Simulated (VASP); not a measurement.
Wanted: the native input for a VASP 6.6.1 run.

- Task: single point
- Functional: LDA
- Potentials or basis: VASP PAW LDA potentials, release 64 (Si, Ni)
- Cutoff: 600 eV
- k mesh: 4 × 6 × 4
- Occupations: gaussian, width 0.1 eV
- Spin: no spin polarisation
- Dipole correction: no
- Further INCAR settings: ALGO = Normal; EDIFF = 1e-06; NBANDS = 38

The structure of SiNi lies in POSCAR:

```
SiNi
1.0
    5.1731000000      0.0000000000      0.0000000000
    0.0000000000      3.3381000000      0.0000000000
    0.0000000000      0.0000000000      5.6049000000
Si Ni
4 4
Direct
    0.3212800000      0.7500000000      0.0825000000
    0.1787200000      0.2500000000      0.5825000000
    0.8212800000      0.7500000000      0.4175000000
    0.6787200000      0.2500000000      0.9175000000
    0.0077900000      0.2500000000      0.1875200000
    0.4922100000      0.7500000000      0.6875200000
    0.5077900000      0.2500000000      0.3124800000
    0.9922100000      0.7500000000      0.8124800000
```

One way to write it, as run:

INCAR

```
SYSTEM = SiNi
PREC = Accurate
ENCUT = 600
EDIFF = 1E-6
ISMEAR = 0
SIGMA = 0.1
LREAL = .FALSE.
LASPH = .TRUE.
NELM = 120
ALGO = Normal
ISIF = 2
LWAVE = .FALSE.
LCHARG = .TRUE.
LELF = .TRUE.
LVHAR = .TRUE.
NBANDS = 38
GGA_COMPAT = .FALSE.
```

KPOINTS

```
regular mesh
0
G
  4 6 4
  0 0 0
```

Potentials or basis: VASP PAW LDA potentials, release 64 (Si, Ni).

The run is started by

```console
$ cat potpaw_LDA.64/Si/POTCAR potpaw_LDA.64/Ni/POTCAR > POTCAR
$ mpirun -np 1 vasp_std > vasp.out
```

It gave:

| Property | Result |
| --- | --- |
| Pressure | -8.7 GPa |
| Largest force | 0.153 eV/Å |
| Band gap on the k mesh | zero (bands 28 and 29 overlap by 1.61 eV) |

Caveat: the cell stands under tension.

Run time: 2.8 min on 1 thread of Oxide Virtual Turin-like Processor, on a shared host, peak memory 0.23 GiB.
